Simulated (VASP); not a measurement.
Set up this calculation in VASP 6.6.1, as the native input.

```
Task                   : single point
Functional             : PBE
Dispersion             : D3(BJ)
Potentials or basis    : VASP PAW PBE potentials, release 64 (Cd, Te, H)
Cutoff                 : 400 eV
k mesh                 : 6 × 6 × 1
Occupations            : gaussian, width 0.05 eV
Spin                   : no spin polarisation
Dipole correction      : yes
Further INCAR settings : ALGO = Normal; EDIFF = 1e-06; NBANDS = 18; NELMDL = -8
```

The structure of CdTeH2 lies in POSCAR:

```
CdTeH2
1.0
    4.6795477151      0.0000000000      0.0000000000
   -2.3397738575      4.0526071995      0.0000000000
    0.0000000000      0.0000000000     18.5299487853
Cd Te H
1 1 2
Direct
    0.3333333333      0.6666666667      0.2444663414
    0.6666666667      0.3333333333      0.2158667596
   -0.0566918995      0.0566918995      0.3378287149
    0.0566918995     -0.0566918995      0.3378287149
```

One way to write it, as run:

INCAR

```
ALGO     = Normal         # electronic algorithm
DIPOL    = 0.5 0.5 0.284
EDIFF    = 1E-6           # SCF threshold, eV
ENCUT    = 400            # plane-wave cutoff, eV
GGA      = PE             # functional
GGA_COMPAT= F            
IDIPOL   = 3            
ISIF     = 2              # what is computed and relaxed
ISMEAR   = 0              # smearing method
IVDW     = 12             # dispersion correction
LASPH    = T              # aspherical terms in the spheres
LCHARG   = F              # write CHGCAR
LDIPOL   = T            
LREAL    = F              # projectors in reciprocal space
LWAVE    = F              # write WAVECAR
NBANDS   = 18             # bands
NELM     = 120            # most SCF steps
NELMDL   = -8           
PREC     = Accurate       # precision mode
SIGMA    = 0.05           # smearing width, eV
```

KPOINTS

```
k-points
0
Gamma
  6 6 1
```

Potentials or basis: VASP PAW PBE potentials, release 64 (Cd, Te, H).

Run with:

```bash
$ cat potpaw_PBE.64/Cd/POTCAR potpaw_PBE.64/Te/POTCAR potpaw_PBE.64/H/POTCAR > POTCAR
$ mpirun -np 1 vasp_std > vasp.out
```

Results of the run:

| Quantity | Value |
| --- | --- |
| Largest force | 3.107 eV/Å |
| Band gap on the k mesh | 1.42 eV, direct |
| Dispersion energy per atom | -0.115 eV |

Caveat: spin-orbit coupling is left out, which moves the levels of the heavy elements.

Run time: 55 s on 1 thread of AMD EPYC 9R45 96-Core Processor (Zen 5), on a shared host, peak memory 0.35 GiB.
